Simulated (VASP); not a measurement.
Input of a VASP 6.6.1 run:

The input INCAR:

```
SYSTEM = TiB2
ALGO = Normal ; EDIFF = 1E-7
EDIFFG = -0.01 ; ENCUT = 500
GGA = PE ; GGA_COMPAT = .FALSE.
IBRION = 2 ; ISIF = 3
ISMEAR = 1 ; LASPH = .TRUE.
LCHARG = .FALSE. ; LREAL = .FALSE.
LWAVE = .FALSE. ; NELM = 120
NELMIN = 4 ; NSW = 60
PREC = Accurate ; SIGMA = 0.05
```

File KPOINTS:

```
k-points
0
G
  8 8 7
  0 0 0
```

File POSCAR:

```
TiB2
1.0
    3.0347445724      0.0000000000      0.0000000000
   -1.5173722862      2.6281658937      0.0000000000
    0.0000000000      0.0000000000      3.2170044488
Ti B
1 2
Direct
    0.0000000000      0.0000000000      0.0000000000
    0.3333333333      0.6666666667      0.5000000000
    0.6666666667      0.3333333333      0.5000000000
```

Potentials or basis: VASP PAW PBE potentials, release 64 (Ti_sv, B).

Launch:

```bash
$ cat potpaw_PBE.64/Ti_sv/POTCAR potpaw_PBE.64/B/POTCAR > POTCAR
$ mpirun -np 1 vasp_std > vasp.out
```

**Question.** Predict the band gap on the k mesh.

**Answer.** Zero (bands 9 and 10 overlap by 0.53 eV).

**Question.** What does it give for the relaxed cell?

**Answer.** a = 3.035 Å, b = 3.035 Å, c = 3.220 Å, α = 90.00°, β = 90.00°, γ = 120.00°.

Final structure:
```cif
data_structure
_symmetry_space_group_name_H-M 'P 1'
_symmetry_Int_Tables_number 1
_cell_length_a 3.0348
_cell_length_b 3.0348
_cell_length_c 3.2200
_cell_angle_alpha 90.000
_cell_angle_beta 90.000
_cell_angle_gamma 120.000
_cell_volume 25.68
loop_
_atom_site_label
_atom_site_type_symbol
_atom_site_fract_x
_atom_site_fract_y
_atom_site_fract_z
_atom_site_occupancy
Ti1 Ti 0.00000 0.00000 0.00000 1
B1 B 0.33333 0.66667 0.50000 1
B2 B 0.66667 0.33333 0.50000 1
```

Timing: the PBE cell relaxation behind this (3 atoms in its input) needed 15 s of wall time on one MPI rank of Intel Xeon (Emerald Rapids). The host was shared with other jobs, which can slow a run.
